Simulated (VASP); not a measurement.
**MgO: relaxation of the atoms with PBE**

The system is MgO.

```
CELL_PARAMETERS angstrom
0.00000 2.10594 2.10594
2.10594 0.00000 2.10594
2.10594 2.10594 0.00000
ATOMIC_POSITIONS crystal
Mg 0.00000 0.00000 0.00000
O 0.50000 0.50000 0.50000
```

This cell differs from its parent crystal: strained cell.

```
Program                : VASP 6.6.1
Task                   : relaxation of the atoms
Functional             : PBE
Potentials or basis    : VASP PAW PBE potentials, release 64 (Mg, O)
Cutoff                 : 520 eV
k mesh                 : 8 × 8 × 8
Occupations            : gaussian, width 0.02 eV
Spin                   : no spin polarisation
Dipole correction      : no
Further INCAR settings : ALGO = Normal; EDIFF = 1e-07; IBRION = 2; EDIFFG = -0.002; NSW = 60
```

The pressure after relaxing is 4.0 GPa and the band gap on the k mesh is 4.73 eV.

Final structure:
```
CELL_PARAMETERS angstrom
0.00000 2.10594 2.10594
2.10594 0.00000 2.10594
2.10594 2.10594 0.00000
ATOMIC_POSITIONS crystal
Mg 0.00000 0.00000 0.00000
O 0.50000 0.50000 0.50000
```

Levels at points of the mesh, in eV from the valence-band top:
| k point | band 1 | band 2 | band 3 | band 4 | band 5 | band 6 | band 7 | band 8 |
| --- | --- | --- | --- | --- | --- | --- | --- | --- |
| (0.00, 0.00, 0.00) | -17.26 | 0.00 | 0.00 | 0.00 | 4.73 | 15.80 | 15.80 | 15.80 |
| (0.50, 0.00, 0.00) | -15.98 | -4.62 | -0.65 | -0.65 | 7.90 | 12.61 | 16.31 | 16.31 |
| (0.50, 0.50, 0.00) | -15.72 | -4.08 | -1.35 | -1.35 | 9.12 | 9.97 | 13.10 | 18.98 |

It took 7 s on 1 thread of Intel Xeon 8481C, on a shared host, peak memory 0.14 GiB.

Caveat: the cell differs from its parent crystal (strained cell); the relaxation stopped at its first step, so nothing moved.
